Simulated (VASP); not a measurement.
Sn3PdO8, 12 atoms in the cell. It takes space group Cmmm (No. 65, orthorhombic). Conventional cell: a = 6.700 Å, b = 6.700 Å, c = 6.373 Å, α = 90.00°, β = 90.00°, γ = 90.00°. Pd (site symmetry mmm) has 6 O at 2.01 Å within 2.7 Å. Sn (site symmetry mmm) has 6 O at 2.07 Å within 2.7 Å. Sn (site symmetry mm2) has 6 O at 2.06 to 2.08 Å within 2.7 Å. Within 2.7 Å of O (site symmetry m2m) lie 1 Pd at 2.01 Å and 2 Sn at 2.06 Å and 1 O at 2.68 Å. Within 2.7 Å of O (site symmetry m2m) lie 3 Sn at 2.06 to 2.07 Å and 1 O at 2.57 Å. Within 2.7 Å of O (site symmetry m) lie 1 Pd at 2.01 Å and 2 Sn at 2.07 to 2.08 Å and 1 O at 2.54 Å. 

```yaml
Program: VASP 6.6.1
Task: single point
Functional: PBEsol
Potentials_or_basis: VASP PAW PBE potentials, release 64 (Pd, Sn_d, O)
Cutoff: 520 eV
k_mesh: 4 × 4 × 3
Occupations: gaussian, width 0.05 eV
Spin: collinear spin
Starting_moments: "[4.0, 0.0, 0.0, 0.0, 0.0, 0.0, 0.0, 0.0, 0.0, 0.0, 0.0, 0.0] μB"
Hubbard_terms: Pd d U = 2.0 eV
Dipole_correction: no
Further_INCAR_settings: ALGO = Normal; EDIFF = 1e-06; NBANDS = 66
```

Potentials or basis: VASP PAW PBE potentials, release 64 (Pd, Sn_d, O).

The run is started by

```console
$ cat potpaw_PBE.64/Pd/POTCAR potpaw_PBE.64/Sn_d/POTCAR potpaw_PBE.64/O/POTCAR > POTCAR
$ mpirun -np 1 vasp_std > vasp.out
```

Hardware: 1 thread of Intel Xeon 8481C, on a shared host.

Task: How long does it take, and how much memory?

Result: Wall time 4.2 min on 1 thread of Intel Xeon 8481C (shared host), peak memory 0.4 GiB. Counts: scf iterations 16, k points 14.
